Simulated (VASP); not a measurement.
Set up this calculation in VASP 6.6.1, as the native input.

```yaml
Task: single point
Functional: RPBE
Potentials_or_basis: VASP PAW PBE potentials, release 64 (Cr_pv)
Cutoff: 520 eV
k_mesh: 25 × 25 × 25
Occupations: fermi-dirac, width 0.1 eV
Spin: no spin polarisation
Dipole_correction: no
Further_INCAR_settings: ALGO = Normal; EDIFF = 1e-06; NBANDS = 12
```

The structure of Cr lies in POSCAR:

```
Cr
1.0
   -1.4341531874      1.4341531874      1.4341531874
    1.4341531874     -1.4341531874      1.4341531874
    1.4341531874      1.4341531874     -1.4341531874
Cr
1
Direct
    0.0000000000      0.0000000000      0.0000000000
```

The input as run:

INCAR

```
PREC = Accurate
ENCUT = 520
EDIFF = 1E-6
ISMEAR = -1
SIGMA = 0.1
LREAL = F
LASPH = T
NELM = 80
ALGO = Normal
ISIF = 2
LWAVE = F
LCHARG = F
GGA = RP
NBANDS = 12
```

KPOINTS

```
regular mesh
0
Gamma
  25 25 25
```

Potentials or basis: VASP PAW PBE potentials, release 64 (Cr_pv).

Command:

```bash
$ cat potpaw_PBE.64/Cr_pv/POTCAR > POTCAR
$ mpirun -np 1 vasp_std > vasp.out
```

It gave:

```yaml
Pressure: -0.4 GPa
Band_gap_on_the_k_mesh: zero (band 6 reaches 13.10 eV, above the bottom of band 7 at 9.90 eV)
```

Caveat: the PAW data sets were made with another functional, which shifts forces and pressure a little; the run has no spin polarisation.

Run time: 24 s on 1 thread of Intel(R) Xeon(R) 6975P-C (Granite Rapids) (shared host), peak memory 0.16 GiB.
